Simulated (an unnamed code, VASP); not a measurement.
Te2Mo: VASP beside the unnamed code

Contents of POSCAR:

```
Te2Mo
1.0
    6.3616090156      0.0000000000      0.0000000000
    0.0000000000      3.4804030600      0.0000000000
   -0.0857412231      0.0000000000     36.1758904685
Te Mo
4 2
Direct
    0.0791521300      0.7500000000      0.4434726800
    0.9208478700      0.2500000000      0.5565273200
    0.5707489000      0.2500000000      0.4592964200
    0.4292511000      0.7500000000      0.5407035800
    0.8186524400      0.7500000000      0.5025346300
    0.1813475600      0.2500000000      0.4974653700
```

INCAR.step1

```
ALGO = Normal
EDIFF = 1E-4
ENCUT = 520
GGA = PE
ISMEAR = 0
LASPH = True
LCHARG = False
LREAL = False
LWAVE = True
NBANDS = 35
NELM = 100
PREC = Accurate
SIGMA = 0.1
```

File INCAR.step2:

```
ALGO = Normal
EDIFF = 1E-6
ENCUT = 520
ISIF = 2
ISMEAR = 0
ISTART = 1
LASPH = True
LCHARG = False
LMIXTAU = True
LREAL = False
LWAVE = False
METAGGA = R2SCAN
NBANDS = 35
NELM = 100
PREC = Accurate
SIGMA = 0.1
```

KPOINTS

```
k-points
0
Gamma
  6 10 1
```

Input for the unnamed code:

```yaml
crystal:
  lattice:
    - [6.3616090156, 0.0, 0.0]
    - [0.0, 3.48040306, 0.0]
    - [-0.0857412231, 0.0, 36.1758904685]
  atoms:
    - { symbol: Te, position: [0.07915213, 0.75, 0.44347268] }
    - { symbol: Te, position: [0.92084787, 0.25, 0.55652732] }
    - { symbol: Te, position: [0.5707489, 0.25, 0.45929642] }
    - { symbol: Te, position: [0.4292511, 0.75, 0.54070358] }
    - { symbol: Mo, position: [0.81865244, 0.75, 0.50253463] }
    - { symbol: Mo, position: [0.18134756, 0.25, 0.49746537] }
basis:
  ecutwfc: 500
kpoints:
  mp_grid: { grid: [6, 10, 1] }
hamiltonian:
  xc: r2scan
scf:
  occupations: { method: gaussian, width: 0.1 }
output:
  forces: true
  stress: true
  eigenvalues: true
  populations: true
  write_density: true
  write_potential: true
  elf: true
  volumetric_format: npy
```

Alike in both runs: task single point; functional r2SCAN; k mesh 6 × 10 × 1; occupations gaussian, width 0.1 eV; no spin polarisation.

```csv
,VASP,unnamed code
version,VASP 6.6.1,unnamed code
potentials or method,"VASP PAW PBE potentials, release 64 (Te, Mo_sv)","scalar-relativistic, plane waves, PAW"
plane-wave cutoff (eV),520,500
valence electrons in the cell,52,92
```

The unnamed code gave:

- gap on the k mesh at the Fermi level (eV): none
- rms of the force components (eV/Å): 0.029

Problem. Estimate VASP's values.

Solution. gap on the k mesh at the Fermi level (eV): none; rms of the force components (eV/Å): 0.031.

VASP's potentials were made for PBE, not for r2SCAN. Atom by atom the forces differ by 0.012 eV/Å (rms over components). A gap of «none» marks a metal or a gap that the smearing closes. VASP's potentials hold 52 valence electrons a cell and the unnamed code's 92, so a difference there can come from the potentials and not from the codes. The unnamed code's warnings: xc potential rough in thin density.

Spin-orbit coupling is off throughout.

Time and hardware:

- unnamed code: 230 s of wall time on 1 thread of an Intel Xeon Platinum 8259CL (Skylake/Cascade Lake), started by `dft run input.yaml --threads 1 --pin off --max-ram 2560MiB --backend cpu --events-out ev --progress --plain --runs-dir out`.

Each time is that of a single run on a shared host, so it is rough. A run may also have computed things that aren't shown. The unnamed code was a development build. These times show the scale of the cost.
